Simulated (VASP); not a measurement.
A run of VASP 6.6.1:

Contents of INCAR:

```
SYSTEM = BaF2
PREC = Accurate ; ENCUT = 600
EDIFF = 1E-7 ; ISMEAR = -1
SIGMA = 0.1 ; LREAL = .False.
LASPH = .True. ; NELM = 120
ALGO = Normal ; ISIF = 3
LWAVE = .False. ; LCHARG = .False.
GGA = PS ; IBRION = 2
NSW = 100 ; EDIFFG = -0.002
GGA_COMPAT = .False. ; NELMIN = 4
```

File KPOINTS:

```
regular mesh
0
Gamma
  12 12 12
  0 0 0
```

The input POSCAR:

```
BaF2
1.0
    0.0000000000      3.1000500000      3.1000500000
    3.1000500000      0.0000000000      3.1000500000
    3.1000500000      3.1000500000      0.0000000000
Ba F
1 2
Direct
    0.0000000000      0.0000000000      0.0000000000
    0.2500000000      0.2500000000      0.2500000000
    0.7500000000      0.7500000000      0.7500000000
```

Potentials or basis: VASP PAW PBE potentials, release 64 (Ba_sv, F).

The run is started by

```sh
$ cat potpaw_PBE.64/Ba_sv/POTCAR potpaw_PBE.64/F/POTCAR > POTCAR
$ mpirun -np 1 vasp_std > vasp.out
```

Hardware: 1 thread of Intel(R) Xeon(R) 6975P-C (Granite Rapids), on a shared host.

**Question.** How long does it take, and how much memory?

**Answer.** Run time: 58 s on 1 thread of Intel(R) Xeon(R) 6975P-C (Granite Rapids), with other jobs on the host, peak memory 0.26 GiB. Counts: scf iterations 29, k points 72, ion steps 3.
